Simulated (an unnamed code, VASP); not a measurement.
# One calculation of H, two programs

```
H
1.0
     5.63242    0.00000    0.00000
    -2.81621    4.87782    0.00000
     0.00000    0.00000   23.34886
H
2
Direct
  0.16667 0.33333 0.66207
  0.16667 0.33333 0.69433
```

Alike in both runs: task single point; functional PBE; dispersion D3(BJ); k mesh 4 × 4 × 1; occupations gaussian, width 0.1 eV; no spin polarisation.

|  | VASP | unnamed code |
| --- | --- | --- |
| version | VASP 6.6.1 | unnamed code |
| potentials or method | VASP PAW PBE potentials, release 64 (H) | scalar-relativistic, plane waves, PAW |
| plane-wave cutoff (eV) | 400 | 420 |
| valence electrons in the cell | 2 | 2 |

The unnamed code gave:

* gap on the k mesh at the Fermi level (eV): 9.94
* rms of the force components (eV/Å): 0.060

**Question.** Estimate VASP's values.

**Answer.** gap on the k mesh at the Fermi level (eV): 9.94; rms of the force components (eV/Å): 0.052.

Atom by atom the forces differ by 0.008 eV/Å (rms over components).

Cost of the runs:

- unnamed code: 1.5 s of wall time on 2 threads of an Arm Neoverse V1, started by `dft run input.yaml --threads 2 --pin off --max-ram 5120MiB --backend cpu --events-out ev --progress --plain --runs-dir out`.

Each run was timed once on a shared host, so it is rough. A time includes anything else that the run computed. The unnamed code was a development build.
